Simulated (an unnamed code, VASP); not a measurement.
# Two plane-wave programs on NaAgPtC6N6

```
CELL_PARAMETERS angstrom
0.00000 5.61422 5.61422
5.61422 0.00000 5.61422
5.61422 5.61422 0.00000
ATOMIC_POSITIONS crystal
Na 0.25000 0.25000 0.25000
Ag 0.00000 0.00000 0.00000
Pt 0.50000 0.50000 0.50000
C 0.78336 0.21664 0.21664
C 0.78336 0.21664 0.78336
C 0.78336 0.78336 0.21664
C 0.21664 0.78336 0.78336
C 0.21664 0.78336 0.21664
C 0.21664 0.21664 0.78336
N 0.67874 0.32126 0.32126
N 0.67874 0.32126 0.67874
N 0.67874 0.67874 0.32126
N 0.32126 0.67874 0.67874
N 0.32126 0.67874 0.32126
N 0.32126 0.32126 0.67874
```

Alike in both runs: functional PBE; k mesh 4 × 4 × 4; occupations gaussian, width 0.02 eV; no spin polarisation.

The unnamed code relaxed the structure, and its values are those at the end. VASP's run is a single point on that final structure, the one shown.

|  | VASP | unnamed code |
| --- | --- | --- |
| version | VASP 6.6.1 | unnamed code |
| potentials or method | VASP PAW PBE potentials, release 64 (Na_sv, Ag_sv_GW, Pt_sv_GW, C, N) | scalar-relativistic, plane waves, PAW |
| plane-wave cutoff (eV) | 1130 | 420 |
| valence electrons in the cell | 100 | 100 |

VASP gave:

```
gap on the k mesh at the Fermi level (eV) : 1.22
least direct gap on the mesh (eV)         : 1.30
pressure (GPa)                            : 0.3
rms of the force components (eV/Å)        : 0.178
```

Question: Estimate the unnamed code's values.

Answer: gap on the k mesh at the Fermi level (eV): 1.22; least direct gap on the mesh (eV): 1.30; pressure (GPa): 0.0; rms of the force components (eV/Å): 0.003.

One of these differences is far larger than is usual between the two programs; its cause wasn't traced. The unnamed code's warnings: xc potential rough in thin density.

Spin-orbit coupling is off throughout. Noted on VASP's run: the standard files for N, O and F lose accuracy on very short bonds.

How long it took:

|  | unnamed code | VASP |
| --- | --- | --- |
| wall time | 58 s | not given |
| run on | 1 thread | 1 core |
| processor | Arm Neoverse V2 | AMD EPYC 9R45 (Zen 5) |
| launch command | `dft run input.yaml --threads 1 --pin off --max-ram 2560MiB --backend cpu --events-out ev --progress --plain --runs-dir out` | `mpirun -np 1 vasp_std > vasp.out` |

Each run was timed once on a host shared with other jobs, which can slow it. The unnamed code's time covers its whole relaxation, of 3 steps. The unnamed code was a development build.
